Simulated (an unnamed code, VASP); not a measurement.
TiCo3H in VASP and in the unnamed code

```
Ti Co H
1.0
     3.58590    0.00000    0.00000
     0.00000    3.58590    0.00000
     0.00000    0.00000    3.58590
Ti Co H
1 3 1
Direct
  0.00000 0.00000 0.00000
  0.00000 0.50000 0.50000
  0.50000 0.00000 0.50000
  0.50000 0.50000 0.00000
  0.50000 0.50000 0.50000
```

Alike in both runs: task single point; functional r2SCAN; k mesh 6 × 6 × 6; occupations gaussian, width 0.1 eV; collinear spin.

|  | VASP | unnamed code |
| --- | --- | --- |
| version | VASP 6.6.1 | unnamed code |
| potentials or method | VASP PAW PBE potentials, release 64 (Ti_sv, Co, H) | scalar-relativistic, plane waves, PAW |
| plane-wave cutoff (eV) | 520 | 500 |
| valence electrons in the cell | 40 | 64 |

```tsv
	VASP	unnamed code	unnamed code less VASP
gap on the k mesh at the Fermi level (eV)	none	none	-
pressure (GPa)	0.3	4.9	+4.60
net moment per atom (μB)	0.01	0.35	+0.343
size of the moment on the site where the two differ most (μB)	0.01	0.87	+0.855
```

The net moments are unlike, so the other rows may belong to different states. VASP's potentials were made for PBE, not for r2SCAN. Site moments also hang on the region over which each program counts them. A gap of «none» marks a metal or a gap that the smearing closes. VASP's potentials hold 40 valence electrons a cell and the unnamed code's 64, so a difference there can come from the potentials and not from the codes. The unnamed code's warnings: stability check not made.

Cost of the runs:

|  | VASP | unnamed code |
| --- | --- | --- |
| wall time | not given | 12 s |
| run on | 1 core | 2 threads |
| processor | AMD EPYC 9R45 (Zen 5) | Arm Neoverse V2 |
| launch command | `mpirun -np 1 vasp_std > vasp.out` | `dft run input.yaml --threads 2 --pin off --max-ram 5120MiB --backend cpu --events-out ev --progress --plain --runs-dir out` |

Each time is that of a single run on a shared host, so it is rough. A time includes anything else that the run computed. The unnamed code was a development build.
